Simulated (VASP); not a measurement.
Crystal: NdBi2S3.

```
Nd Bi S
1.0
     3.10922   -5.19978    0.00000
     3.10922    5.19978    0.00000
     0.00000    0.00000    4.86168
Nd Bi S
1 2 3
Direct
  0.50000 0.50000 0.00000
  0.00000 0.50000 0.50000
  0.50000 0.00000 0.50000
  0.16107 0.83893 0.00000
  0.83893 0.16107 0.00000
  0.00000 0.00000 0.50000
```

The cell was generated, and may not be a known phase.

* Program: VASP 6.6.1
* Task: relaxation of cell and atoms
* Functional: PBE
* Potentials or basis: VASP PAW PBE potentials, release 64 (Nd_3, Bi_d, S), 4f in core
* Cutoff: 500 eV
* k mesh: 3 × 3 × 4
* Occupations: gaussian, width 0.2 eV
* Spin: no spin polarisation

At the start: pressure -1.7 GPa; volume 26.20 Å³/atom.

Q: How do energy, volume and symmetry change on relaxing?

A: Over 25 steps the energy falls by 202.3 meV/atom and the volume is 26.63 Å³/atom (+1.6 %); space group Cmmm (No. 65, to 0.1 Å) before and after.

The path:
| step | energy change (eV) | largest force (eV/Å) | pressure (GPa) | volume (Å³) |
| --- | --- | --- | --- | --- |
| 1 | 0.0000 | 0.8297 | -1.68 | 157.20 |
| 2 | -0.2282 | 0.8931 | 0.55 | 150.95 |
| 3 | -0.3740 | 0.8090 | 5.58 | 141.21 |
| 4 | -0.4479 | 0.7606 | 5.74 | 141.12 |
| 5 | -0.6268 | 0.5265 | 6.65 | 140.71 |
| 6 | -0.4145 | 0.9946 | 11.61 | 139.14 |
| 7 | -0.6815 | 0.3278 | 7.42 | 140.38 |
| 8 | -0.6810 | 0.0230 | 8.39 | 140.04 |
| 9 | -0.9168 | 0.0704 | 5.50 | 145.94 |
| 10 | -1.0721 | 0.1807 | 2.22 | 155.15 |
| 11 | -1.0816 | 0.1845 | 1.50 | 157.73 |
| 12 | -1.0822 | 0.1841 | 1.29 | 158.55 |
| 13 | -1.1121 | 0.0459 | 0.57 | 159.20 |
| 14 | -1.1299 | 0.1947 | -0.53 | 160.28 |
| 15 | -1.1300 | 0.1757 | -0.45 | 160.19 |
| 16 | -1.1403 | 0.1849 | -0.34 | 159.65 |
| 17 | -1.1672 | 0.2079 | 0.03 | 157.97 |
| 18 | -1.1702 | 0.2243 | 1.07 | 154.44 |
| 19 | -1.1801 | 0.2208 | 0.51 | 156.16 |
| 20 | -1.1960 | 0.1935 | 0.40 | 156.91 |
| 21 | -1.2072 | 0.1239 | 0.30 | 158.41 |
| 22 | -1.2075 | 0.1358 | 0.30 | 158.20 |
| 23 | -1.2118 | 0.1131 | 0.02 | 159.32 |
| 24 | -1.2129 | 0.0935 | -0.22 | 160.27 |
| 25 | -1.2135 | 0.0033 | 0.13 | 159.75 |

Final structure:
```xyz
6
Lattice="3.3044 -4.4805 0.0000 3.3044 4.4805 0.0000 0.0000 0.0000 5.3953" Properties=species:S:1:pos:R:3 pbc="T T T"
Nd    3.3044    0.0000    0.0000
Bi    4.9565   -2.2402    2.6976
Bi    1.6522   -2.2402    2.6976
S     3.3044    2.7197    0.0000
S     3.3044   -2.7197    0.0000
S     3.3044   -4.4805    2.6976
```

Caveat: the k points lie up to 0.39 Å⁻¹ apart in the final cell, too coarse for converged energies and pressures of a metal; an odd number of electrons without spin polarisation forces a metal; a magnetic or distorted state may lie lower; the run has no spin polarisation.

Time and hardware: the PBE cell relaxation behind this (6 atoms in its input) took 22 min (wall time) on one MPI rank of AMD EPYC 7R13 (Zen 3). Command: `mpirun -np 1 vasp_std > vasp.out`. The host was shared with other jobs, which can slow a run.
